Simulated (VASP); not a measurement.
# Ga2PtS4 (P-42m) in VASP: notebook

The runs below take Ga2PtS4 through single point, with PBE.

Program: VASP 6.6.1. These are calculated values, not measurements. Logs are shortened: lines on timing, memory, paths and dates and some standing lists are left out, and cuts for length are marked.

### 1 The cell of the first run

The structure is tetragonal, space group P-42m (No. 111). Conventional cell: a = 5.451 Å, b = 5.451 Å, c = 8.999 Å, α = 90.00°, β = 90.00°, γ = 90.00°. Within 3.0 Å of Ga (site symmetry 2mm) lie 2 S at 2.23 Å and 1 Ga at 2.48 Å. Within 3.0 Å of Pt (site symmetry -42m) lie 4 S at 2.29 Å. Within 3.0 Å of S (site symmetry m) lie 1 Ga at 2.23 Å and 1 Pt at 2.29 Å.

The cell was generated, and may not be a known phase.

### 2 Single point, PBE

INCAR

```
SYSTEM = Ga2PtS4
PREC = Accurate
ENCUT = 500
EDIFF = 1E-6
ISMEAR = 0
SIGMA = 0.15
LREAL = .False.
LASPH = .True.
NELM = 120
ALGO = Normal
ISIF = 2
LWAVE = .False.
LCHARG = .False.
GGA = PE
NBANDS = 39
GGA_COMPAT = .False.
```

KPOINTS

```
Automatic mesh
0
Gamma
  3 3 2
  0 0 0
```

POSCAR

```
Ga2PtS4
1.0
    5.4507391576      0.0000000000      0.0000000000
    0.0000000000      5.4507391576      0.0000000000
    0.0000000000      0.0000000000      8.9988412191
Ga Pt S
2 1 4
Direct
    0.5000000000      0.5000000000      0.6377941156
    0.5000000000      0.5000000000      0.3622058844
    0.5000000000      0.5000000000      0.0000000000
    0.7031836648      0.7031836648      0.1852847370
    0.2968163352      0.2968163352      0.1852847370
    0.7031836648      0.2968163352      0.8147152630
    0.2968163352      0.7031836648      0.8147152630
```

Potentials or basis: VASP PAW PBE potentials, release 64 (Ga_d, Pt, S).

Run with:

```sh
$ cat potpaw_PBE.64/Ga_d/POTCAR potpaw_PBE.64/Pt/POTCAR potpaw_PBE.64/S/POTCAR > POTCAR
$ mpirun -np 1 vasp_std > vasp.out
```

OUTCAR:

```text
SYSTEM = Ga2PtS4
   PREC = Accurate
   ENCUT = 500
   EDIFF = 1E-6
   ISMEAR = 0
   LREAL = .False.
   LASPH = .True.
   NELM = 120
   ISIF = 2
   GGA = PE

 ion  position               nearest neighbor table
   1  0.500  0.500  0.638-   6 2.23   7 2.23   2 2.48
   2  0.500  0.500  0.362-   4 2.23   5 2.23   1 2.48
   3  0.500  0.500  0.000-   4 2.29   5 2.29   6 2.29   7 2.29
   4  0.703  0.703  0.185-   2 2.23   3 2.29
   5  0.297  0.297  0.185-   2 2.23   3 2.29
   6  0.703  0.297  0.815-   1 2.23   3 2.29
   7  0.297  0.703  0.815-   1 2.23   3 2.29

  LATTYP: Found a simple tetragonal cell.
 ALAT       =     5.4507391576
 C/A-ratio  =     1.6509396173

  Lattice vectors:

 A1 = (   5.4507391576,   0.0000000000,   0.0000000000)
 A2 = (   0.0000000000,   5.4507391576,   0.0000000000)
 A3 = (   0.0000000000,   0.0000000000,   8.9988412191)

Analysis of symmetry for initial positions (statically):
=====================================================================
 Subroutine PRICEL returns:
 Original cell was already a primitive cell.

 Routine SETGRP: Setting up the symmetry group for a
 simple tetragonal supercell.

 Subroutine GETGRP returns: Found  8 space group operations
 (whereof  8 operations were pure point group operations)
 out of a pool of 16 trial point group operations.

The static configuration has the point symmetry D_2d.

Analysis of symmetry for dynamics (positions and initial velocities):
=====================================================================
 Subroutine PRICEL returns:
 Original cell was already a primitive cell.

 Routine SETGRP: Setting up the symmetry group for a
 simple tetragonal supercell.

 Subroutine GETGRP returns: Found  8 space group operations
 (whereof  8 operations were pure point group operations)
 out of a pool of 16 trial point group operations.

The dynamic configuration has the point symmetry D_2d.

 Subroutine INISYM returns: Found  8 space group operations
 (whereof  8 operations are pure point group operations),
 and found     1 'primitive' translations

----------------------------------------------------------------------------------------

                                     Primitive cell

  volume of cell :     267.3606

  direct lattice vectors                    reciprocal lattice vectors
     5.450739158  0.000000000  0.000000000     0.183461357  0.000000000  0.000000000
     0.000000000  5.450739158  0.000000000     0.000000000  0.183461357  0.000000000
     0.000000000  0.000000000  8.998841219     0.000000000  0.000000000  0.111125419

  length of vectors
     5.450739158  5.450739158  8.998841219     0.183461357  0.183461357  0.111125419

  position of ions in fractional coordinates (direct lattice)
     0.500000000  0.500000000  0.637794116
     0.500000000  0.500000000  0.362205884
     0.500000000  0.500000000  0.000000000
     0.703183665  0.703183665  0.185284737
     0.296816335  0.296816335  0.185284737
     0.703183665  0.296816335  0.814715263
     0.296816335  0.703183665  0.814715263

  ion indices of the primitive-cell ions
   primitive index   ion index
                 1           1
                 2           2
                 3           3
                 4           4
                 5           5
                 6           6
                 7           7

----------------------------------------------------------------------------------------

 KPOINTS: Automatic mesh

Automatic generation of k-mesh.
 Grid dimensions read from file:
 generate k-points for:    3    3    2

 Generating k-lattice:

  Cartesian coordinates                     Fractional coordinates (reciprocal lattice)
     0.061153786  0.000000000  0.000000000     0.333333333  0.000000000  0.000000000
     0.000000000  0.061153786  0.000000000     0.000000000  0.333333333  0.000000000
     0.000000000  0.000000000  0.055562709     0.000000000  0.000000000  0.500000000

  Length of vectors
     0.061153786  0.061153786  0.055562709

  Shift w.r.t. Gamma in fractional coordinates (k-lattice)
     0.000000000  0.000000000  0.000000000

 Subroutine IBZKPT returns following result:
 ===========================================

 Found      6 irreducible k-points:

 Following reciprocal coordinates:
            Coordinates               Weight
  0.000000  0.000000  0.000000      1.000000
  0.333333  0.000000  0.000000      4.000000
  0.333333  0.333333  0.000000      4.000000
  0.000000  0.000000  0.500000      1.000000
  0.333333  0.000000  0.500000      4.000000
  0.333333  0.333333  0.500000      4.000000
   k-points           NKPTS =      6   k-points in BZ     NKDIM =      6   number of bands    NBANDS=     39
   number of dos      NEDOS =    301   number of ions     NIONS =      7
   total plane-waves  NPLWV = 112000
   dimension x,y,z NGX =    40 NGY =   40 NGZ =   70
   dimension x,y,z NGXF=    80 NGYF=   80 NGZF=  140
   ions per type =               2   1   4
   NGX,Y,Z   is equivalent  to a cutoff of  12.20, 12.20, 12.93 a.u.
   NGXF,Y,Z  is equivalent  to a cutoff of  24.40, 24.40, 25.86 a.u.
 SYSTEM =  Ga2PtS4
   PREC   = accura    normal or accurate (medium, high low for compatibility)
   ISTART =      0    job   : 0-new  1-cont  2-samecut
   ICHARG =      2    charge: 1-file 2-atom 10-const
   ISPIN  =      1    spin polarized calculation?
   LNONCOLLINEAR =      F non collinear calculations
   LSORBIT =      F    spin-orbit coupling
   LASPH  =      T    aspherical Exc in radial PAW
   ENCUT  =  500.0 eV  36.75 Ry    6.06 a.u.   9.94  9.94 16.41*2*pi/ulx,y,z
   NELM   =    120;   NELMIN=  2; NELMDL= -5     # of ELM steps
   EDIFF  = 0.1E-05   stopping-criterion for ELM
   LREAL  =      F    real-space projection
   EDIFFG = 0.1E-04   stopping-criterion for IOM
   NSW    =      0    number of steps for IOM
   IBRION =     -1    ionic relax: 0-MD 1-quasi-New 2-CG
   NFREE  =      0    steps in history (QN), initial steepest desc. (CG)
   ISIF   =      2    stress and relaxation
   ISYM   =      2    0-nonsym 1-usesym 2-fastsym
   POTIM  = 0.5000    time-step for ionic-motion
   TEBEG  =    0.0;   TEEND  =   0.0 temperature during run
   PSTRESS=    0.0 pullay stress
   NELECT =      60.0000    total number of electrons
   NUPDOWN=      -1.0000    fix difference up-down
   EMIN   =  10.00;   EMAX   =-10.00  energy-range for DOS
   EFERMI =   0.00;   METHOD = LEGACY
   ISMEAR =     0;   SIGMA  =   0.15  broadening in eV -4-tet -1-fermi 0-gaus
   EFERMI_NEDOS =   21; number of points for ismear=-14 and -15
   IALGO  =     38    algorithm
   IMIX   =      4    mixing-type and parameters
     AMIX     =   0.40;   BMIX     =  1.00
     AMIX_MAG =   1.60;   BMIX_MAG =  1.00
  volume/ion in A,a.u.               =      38.19       257.75
  Fermi-wavevector in a.u.,A,eV,Ry     =   0.994854  1.880002 13.466161  0.989735
  Thomas-Fermi vector in A             =   2.126834
   LORBIT       =      0    0 simple, 1 ext, 2 COOP (PROOUT), +10 PAW based schemes
   GGA     = PE    functional components
   LHFCALC =     F    Hartree Fock is set to
   AEXX    =    0.0000 exact exchange contribution
   IVDW    =     0    specifies the selected vdW correction
   LEPSILON=     F    determine dielectric tensor
   LRPA    =     F    only Hartree local field effects (RPA)
 non-spin polarized calculation
 Gauss-broadening in eV      SIGMA  =   0.15
  energy-cutoff  :      500.00
  volume of cell :      267.36
 maximum number of plane-waves:      6802
 NGX is ok and might be reduce to    40
   NGX = 19   NGY = 19   NGZ = 33

 number of electron      60.0000022 magnetization

 Free energy of the ion-electron system (eV)
  ---------------------------------------------------
  ext. energy  EPLUGINS =         0.00000000
  ---------------------------------------------------
  free energy    TOTEN  =       -28.35753864 eV

  energy without entropy =      -28.35075344  energy(sigma->0) =      -28.35414604

 E-fermi :   0.4416     XC(G=0):  -6.6853

 val. band max:        0.2169248574   @ k =   0.3333   0.3333   0.5000
 cond. band min:       0.6493202079   @ k =   0.3333   0.0000   0.0000
 fundamental gap:      0.4323953505
 Fermi energy:         0.4415929385

 k-point     1 :       0.0000    0.0000    0.0000
  band No.  band energies     occupation
      1     -14.9557      2.00000
      2     -14.8271      2.00000
      3     -14.8271      2.00000
      4     -14.7946      2.00000
      5     -14.6738      2.00000
      6     -14.6490      2.00000
[... 31 lines left out ...]
     38       5.9913      0.00000
     39       6.0053      0.00000

 k-point     2 :       0.3333    0.0000    0.0000
  band No.  band energies     occupation
      1     -14.9542      2.00000
      2     -14.8292      2.00000
      3     -14.8283      2.00000
      4     -14.7941      2.00000
      5     -14.6734      2.00000
      6     -14.6486      2.00000
[... 31 lines left out ...]
     38       5.7150      0.00000
     39       6.0269      0.00000

 k-point     3 :       0.3333    0.3333    0.0000
  band No.  band energies     occupation
      1     -14.9530      2.00000
      2     -14.8302      2.00000
      3     -14.8300      2.00000
      4     -14.7937      2.00000
      5     -14.6729      2.00000
      6     -14.6483      2.00000
[... 31 lines left out ...]
     38       5.3303      0.00000
     39       5.9938      0.00000

 k-point     4 :       0.0000    0.0000    0.5000
  band No.  band energies     occupation
      1     -14.9315      2.00000
      2     -14.8280      2.00000
      3     -14.8280      2.00000
      4     -14.8113      2.00000
      5     -14.6738      2.00000
      6     -14.6490      2.00000
[... 31 lines left out ...]
     38       5.4968      0.00000
     39       5.4968      0.00000

 k-point     5 :       0.3333    0.0000    0.5000
  band No.  band energies     occupation
      1     -14.9308      2.00000
      2     -14.8298      2.00000
      3     -14.8295      2.00000
      4     -14.8099      2.00000
      5     -14.6733      2.00000
      6     -14.6486      2.00000
[... 31 lines left out ...]
     38       5.5887      0.00000
     39       5.8702      0.00000

 k-point     6 :       0.3333    0.3333    0.5000
  band No.  band energies     occupation
      1     -14.9303      2.00000
      2     -14.8311      2.00000
      3     -14.8309      2.00000
      4     -14.8089      2.00000
      5     -14.6729      2.00000
      6     -14.6483      2.00000
[... 31 lines left out ...]
     38       5.7740      0.00000
     39       5.9195      0.00000

------------------------ aborting loop because EDIFF is reached ----------------------------------------

  FORCE on cell =-STRESS in cart. coord.  units (eV):
  Direction    XX          YY          ZZ          XY          YZ          ZX
  --------------------------------------------------------------------------------------
  -------------------------------------------------------------------------------------
  Total        0.5133824      0.5133824      0.2602372      0.0000000      0.0000000      0.0000000
  in kB        3.0764805      3.0764805      1.5594897      0.0000000      0.0000000      0.0000000
  external PRESSURE =       2.5708169 kB  Pullay stress =       0.0000000 kB

 VOLUME and BASIS-vectors are now :
 -----------------------------------------------------------------------------
  energy-cutoff  :      500.00
  volume of cell :      267.36
      direct lattice vectors                 reciprocal lattice vectors
     5.450739158  0.000000000  0.000000000     0.183461357  0.000000000  0.000000000
     0.000000000  5.450739158  0.000000000     0.000000000  0.183461357  0.000000000
     0.000000000  0.000000000  8.998841219     0.000000000  0.000000000  0.111125419

 POSITION                                       TOTAL-FORCE (eV/Angst)
 -----------------------------------------------------------------------------------
      2.72537      2.72537      5.73941         0.000000      0.000000      0.003024
      2.72537      2.72537      3.25943         0.000000     -0.000000     -0.003024
      2.72537      2.72537      0.00000         0.000000     -0.000000      0.000000
      3.83287      3.83287      1.66735        -0.008574     -0.008574     -0.025952
      1.61787      1.61787      1.66735         0.008574      0.008574     -0.025952
      3.83287      1.61787      7.33149        -0.008574      0.008574      0.025952
      1.61787      3.83287      7.33149         0.008574     -0.008574      0.025952
 -----------------------------------------------------------------------------------
    total drift:                                0.000000      0.000000     -0.000000

  FREE ENERGIE OF THE ION-ELECTRON SYSTEM (eV)
  ---------------------------------------------------
  free  energy   TOTEN  =       -28.3575386445 eV

  energy  without entropy=      -28.3507534433  energy(sigma->0) =      -28.35414604
```

Run time: 77 s. Hardware: 1 thread of Intel Xeon 8481C, shared host; peak memory 0.35 GiB.

Results:

```
Free energy            : -28.3575 eV
Pressure               : 0.3 GPa
Largest force          : 0.029 eV/Å
Band gap on the k mesh : 0.43 eV (least direct gap 0.52 eV)
```

Forces on the atoms (eV/Å):
```
Ga   0.000  0.000  0.003
Ga   0.000  0.000 -0.003
Pt   0.000  0.000  0.000
S   -0.009 -0.009 -0.026
S    0.009  0.009 -0.026
S   -0.009  0.009  0.026
S    0.009 -0.009  0.026
```

Stress tensor (GPa, compression positive):
```
0.31 0.00 0.00
0.00 0.31 0.00
0.00 0.00 0.16
```

Levels at points of the mesh, in eV from the valence-band top:
```
           k point  band 27  band 28  band 29  band 30  band 31  band 32  band 33  band 34
(0.00, 0.00, 0.00)    -1.55    -1.46    -1.45    -0.70     0.87     0.87     2.58     2.58
(0.00, 0.00, 0.50)    -1.42    -1.42    -0.68    -0.27     0.96     0.96     2.26     2.48
```

Caveat: spin-orbit coupling is left out, which moves the levels of the heavy elements; this functional lacks dispersion, which binds layers or chains, so the pressure and a relaxed spacing across them are unreliable.

### 3 Single point, PBE

This run uses another cell than the first one, of 22.12 Å³/atom.

INCAR

```
SYSTEM = Ga2PtS4
PREC = Accurate
ENCUT = 500
EDIFF = 1E-6
ISMEAR = 0
SIGMA = 0.15
LREAL = .FALSE.
LASPH = .TRUE.
NELM = 120
ALGO = Normal
ISIF = 2
LWAVE = .FALSE.
LCHARG = .TRUE.
GGA = PE
LELF = .TRUE.
LVHAR = .TRUE.
NBANDS = 39
GGA_COMPAT = .FALSE.
```

KPOINTS

```
Automatic mesh
0
G
  3 3 2
  0 0 0
```

POSCAR

```
Ga2PtS4
1.0
    5.1482197867      0.0000000000      0.0000000000
    0.0000000000      5.1482197867      0.0000000000
    0.0000000000      0.0000000000      5.8424960923
Ga Pt S
2 1 4
Direct
    0.0000000000      0.5000000000      0.5000000000
    0.5000000000      0.0000000000      0.5000000000
    0.0000000000      0.0000000000      0.0000000000
    0.2544408614      0.2544408614      0.2542859973
    0.2544408614      0.7455591386      0.7457140027
    0.7455591386      0.7455591386      0.2542859973
    0.7455591386      0.2544408614      0.7457140027
```

Potentials or basis: VASP PAW PBE potentials, release 64 (Ga_d, Pt, S).

Run with:

```sh
$ cat potpaw_PBE.64/Ga_d/POTCAR potpaw_PBE.64/Pt/POTCAR potpaw_PBE.64/S/POTCAR > POTCAR
$ mpirun -np 1 vasp_std > vasp.out
```

Wall time 51 s (1 thread of Intel Xeon 8481C, shared host); peak memory 0.27 GiB.

The run converged. Its results:

* Free energy: -30.9604 eV
* Pressure: -0.3 GPa
* Largest force: 0.043 eV/Å
* Band gap on the k mesh: zero (bands 30 and 31 overlap by 0.74 eV)

Forces on the atoms (eV/Å):
```
Ga   0.000  0.000  0.000
Ga   0.000  0.000  0.000
Pt   0.000  0.000  0.000
S    0.030  0.030  0.007
S    0.030 -0.030 -0.007
S   -0.030 -0.030  0.007
S   -0.030  0.030 -0.007
```

Stress tensor (GPa, compression positive):
```
-0.41  0.00  0.00
 0.00 -0.41  0.00
 0.00  0.00 -0.10
```

Levels at points of the mesh, in eV from the Fermi level:
| k point | band 28 | band 29 | band 30 | band 31 | band 32 | band 33 |
| --- | --- | --- | --- | --- | --- | --- |
| (0.00, 0.00, 0.00) | -1.93 | 0.00 | 0.46 | 0.46 | 1.36 | 2.89 |
| (0.00, 0.00, 0.50) | -1.32 | -1.01 | -0.28 | -0.28 | 2.57 | 2.81 |

Caveat: the k points lie up to 0.54 Å⁻¹ apart, too coarse for converged energies and pressures of a metal; spin-orbit coupling is left out, which moves the levels of the heavy elements.

The gap in the log of VASP goes by the Fermi energy; the results here count the filled bands.